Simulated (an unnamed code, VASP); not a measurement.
Sn in VASP and in the unnamed code

File POSCAR:

```
Sn
1.0
   -2.0291894110      2.0291894110      1.6607599896
    2.0291894110     -2.0291894110      1.6607599896
    2.0291894110      2.0291894110     -1.6607599896
Sn
1
Direct
    0.0000000000      0.0000000000      0.0000000000
```

The input INCAR.step1:

```
SYSTEM = Sn
PREC = Accurate ; ENCUT = 520
ISMEAR = 0 ; SIGMA = 0.1
LREAL = .FALSE. ; LASPH = .TRUE.
NELM = 100 ; NBANDS = 13
GGA = PE ; ALGO = Normal
EDIFF = 1E-4 ; LWAVE = .TRUE.
LCHARG = .FALSE.
```

Contents of INCAR.step2:

```
SYSTEM = Sn
PREC = Accurate ; ENCUT = 520
EDIFF = 1E-6 ; ISMEAR = 0
SIGMA = 0.1 ; LREAL = .FALSE.
LASPH = .TRUE. ; NELM = 100
ALGO = Normal ; ISIF = 2
LWAVE = .FALSE. ; LCHARG = .TRUE.
METAGGA = R2SCAN ; LMIXTAU = .TRUE.
LELF = .TRUE. ; LVHAR = .TRUE.
NBANDS = 13 ; ISTART = 1
```

Contents of KPOINTS:

```
Automatic mesh
0
G
  8 8 8
  0 0 0
```

Input for the unnamed code:

```yaml
crystal:
  lattice:
    - [-2.029189411, 2.029189411, 1.6607599896]
    - [2.029189411, -2.029189411, 1.6607599896]
    - [2.029189411, 2.029189411, -1.6607599896]
  atoms:
    - { symbol: Sn, position: [0.0, 0.0, 0.0] }
basis:
  ecutwfc: 500
kpoints:
  mp_grid: { grid: [8, 8, 8] }
hamiltonian:
  xc: r2scan
scf:
  occupations: { method: gaussian, width: 0.1 }
  lower_state_search: "off"
output:
  forces: true
  stress: true
  eigenvalues: true
```

Alike in both runs: task single point; functional r2SCAN; k mesh 8 × 8 × 8; occupations gaussian, width 0.1 eV; no spin polarisation.

```csv
,VASP,unnamed code
version,VASP 6.6.1,unnamed code
potentials or method,"VASP PAW PBE potentials, release 64 (Sn_d)","scalar-relativistic, plane waves, PAW"
plane-wave cutoff (eV),520,500
valence electrons in the cell,14,14
```

The unnamed code gave:

| Item | Value |
| --- | --- |
| gap on the k mesh at the Fermi level (eV) | none |
| pressure (GPa) | -0.5 |
| traceless stress, the component that is largest in VASP (GPa) | -1.45 |

Problem. Which values does VASP return?

Solution. gap on the k mesh at the Fermi level (eV): none; pressure (GPa): -0.5; traceless stress, the component that is largest in VASP (GPa): -1.44.

VASP's potentials were made for PBE, not for r2SCAN. A gap of «none» marks a metal or a gap that the smearing closes. The functional is the same, so the differences come from potentials, cutoffs and numerics.
